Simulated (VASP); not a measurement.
H, 1 atom in the cell. The cell holds a single atom in a box, 1 atom: a = 14.000 Å, b = 14.400 Å, c = 14.800 Å, α = 90.00°, β = 90.00°, γ = 90.00°. 

```yaml
Program: VASP 6.6.1
Task: single point
Functional: r2SCAN
Potentials_or_basis: VASP PAW PBE potentials, release 64 (H)
Cutoff: 440 eV
k_mesh: 1 × 1 × 1
Occupations: fermi-dirac, width 0.01 eV
Spin: collinear spin
Starting_moments: "[1.0] μB"
Dipole_correction: no
Further_INCAR_settings: ALGO = Normal; EDIFF = 1e-06; NBANDS = 10; ISYM = 0
```

Potentials or basis: VASP PAW PBE potentials, release 64 (H).

Command:

```console
$ cat potpaw_PBE.64/H/POTCAR > POTCAR
$ cp INCAR.step1 INCAR
$ mpirun -np 1 vasp_gam > vasp.out
$ cp INCAR.step2 INCAR
$ mpirun -np 1 vasp_gam > vasp.out
```

Hardware: 1 thread of Intel(R) Xeon(R) Processor (Emerald Rapids), on a shared host.

Question: How long does it take, and how much memory?

Answer: Wall time 23 min on 1 thread of Intel(R) Xeon(R) Processor (Emerald Rapids) (shared host), peak memory 2.9 GiB. Counts: k points 1.
